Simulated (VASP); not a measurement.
Wanted: the native input for a VASP 6.6.1 run.

| Quantity | Value |
| --- | --- |
| Task | single point |
| Functional | PBE |
| Potentials or basis | VASP PAW PBE potentials, release 64 (Cs_sv, Si, Sb) |
| Cutoff | 500 eV |
| k mesh | 4 × 4 × 4 |
| Occupations | gaussian, width 0.2 eV |
| Spin | no spin polarisation |
| Dipole correction | no |
| Further INCAR settings | ALGO = Normal; EDIFF = 1e-06; NBANDS = 26 |

The structure of CsSi4Sb2 lies in POSCAR:

```
CsSi4Sb2
1.0
   -3.6354734054      3.6354734054      3.2766851697
    3.6354734054     -3.6354734054      3.2766851697
    3.6354734054      3.6354734054     -3.2766851697
Cs Si Sb
1 4 2
Direct
    0.0000000000      0.0000000000      0.0000000000
    0.3336800941      0.3336800941      0.6673601882
    0.3336800941      0.6663199059      0.0000000000
    0.6663199059      0.6663199059      0.3326398118
    0.6663199059      0.3336800941      0.0000000000
    0.7500000000      0.2500000000      0.5000000000
    0.2500000000      0.7500000000      0.5000000000
```

The cell was generated, and may not be a known phase.

The input as run:

INCAR

```
SYSTEM = CsSi4Sb2
  PREC = Accurate
  ENCUT = 500
  EDIFF = 1E-6
  ISMEAR = 0
  SIGMA = 0.2
  LREAL = .False.
  LASPH = .True.
  NELM = 120
  ALGO = Normal
  ISIF = 2
  LWAVE = .False.
  LCHARG = .False.
  GGA = PE
  NBANDS = 26
  GGA_COMPAT = .False.
```

KPOINTS

```
Automatic mesh
0
Gamma
  4 4 4
  0 0 0
```

Potentials or basis: VASP PAW PBE potentials, release 64 (Cs_sv, Si, Sb).

Launch:

```bash
$ cat potpaw_PBE.64/Cs_sv/POTCAR potpaw_PBE.64/Si/POTCAR potpaw_PBE.64/Sb/POTCAR > POTCAR
$ mpirun -np 1 vasp_std > vasp.out
```

It gave:

```yaml
Pressure: 0.0 GPa
Largest_force: 0.015 eV/Å
Band_gap_on_the_k_mesh: zero (an odd number of electrons rules out a gap without spin polarisation)
```

Caveat: spin-orbit coupling is left out, which moves the levels of the heavy elements; an odd number of electrons without spin polarisation forces a metal; a magnetic or distorted state may lie lower.

It took 73 s on 1 thread of Intel Xeon 8481C, on a shared host, peak memory 0.34 GiB.
